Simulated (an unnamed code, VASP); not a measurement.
Two plane-wave programs on GaN

INCAR

```
SYSTEM = GaN
PREC = Accurate
ENCUT = 520
EDIFF = 1E-6
ISMEAR = 0
SIGMA = 0.05
LREAL = .FALSE.
LASPH = .TRUE.
NELM = 80
ALGO = Normal
ISIF = 2
LWAVE = .FALSE.
LCHARG = .FALSE.
GGA = PE
NBANDS = 16
```

KPOINTS

```
Automatic mesh
0
G
  10 10 10
  0 0 0
```

Contents of POSCAR:

```
GaN
1.0
    0.1478296399      2.2535006075      2.2535006075
    2.2535006075      0.1478296399      2.2535006075
    2.4013302474      2.4013302474      0.0000000000
Ga N
1 1
Direct
    0.0000000000      0.0000000000      0.0000000000
    0.7500000000      0.7500000000      0.7500000000
```

Input for the unnamed code:

```yaml
crystal:
  lattice:
    - [0.1478296399, 2.2535006075, 2.2535006075]
    - [2.2535006075, 0.1478296399, 2.2535006075]
    - [2.4013302474, 2.4013302474, 0.0]
  atoms:
    - { symbol: Ga, position: [0.0, 0.0, 0.0] }
    - { symbol: "N", position: [0.75, 0.75, 0.75] }
basis:
  ecutwfc: 420
kpoints:
  mp_grid: { grid: [10, 10, 10] }
hamiltonian:
  xc: pbe
scf:
  occupations: { method: gaussian, width: 0.05 }
output:
  forces: true
  stress: true
  eigenvalues: true
  write_density: true
  write_potential: true
  elf: true
  volumetric_format: npy
```

Change from the starting cell: strain +0.1312 x Voigt [0, 0, 0, 0, 0, 1], atoms carried along.

Alike in both runs: task single point; functional PBE; k mesh 10 × 10 × 10; occupations gaussian, width 0.05 eV; no spin polarisation.

```csv
,VASP,unnamed code
version,VASP 6.6.1,unnamed code
potentials or method,"VASP PAW PBE potentials, release 64 (Ga_d, N), cutoff 520 eV","scalar-relativistic, plane waves, PAW"
valence electrons in the cell,18,18
```

VASP gave:

```
gap on the k mesh at the Fermi level (eV)                     : 1.15
least direct gap on the mesh (eV)                             : 1.15
pressure (GPa)                                                : 9.5
traceless stress, the component that is largest in VASP (GPa) : -25.67
rms of the force components (eV/Å)                            : 0.686
```

Task: Which values does the unnamed code return?

Result: gap on the k mesh at the Fermi level (eV): 1.14; least direct gap on the mesh (eV): 1.14; pressure (GPa): 9.5; traceless stress, the component that is largest in VASP (GPa): -25.77; rms of the force components (eV/Å): 0.702.

Atom by atom the forces differ by 0.017 eV/Å (rms over components).

Time and hardware:

- unnamed code: 6.6 s of wall time on 1 thread of an Intel Xeon Platinum 8375C (Ice Lake), started by `dft run input.yaml --threads 1 --pin off --max-ram 2560MiB --backend cpu --events-out ev --progress --plain --runs-dir out`.

Each run was timed once on a shared host, so it is rough. A run may also have computed things that aren't shown. The unnamed code was a development build. These times show the scale of the cost.
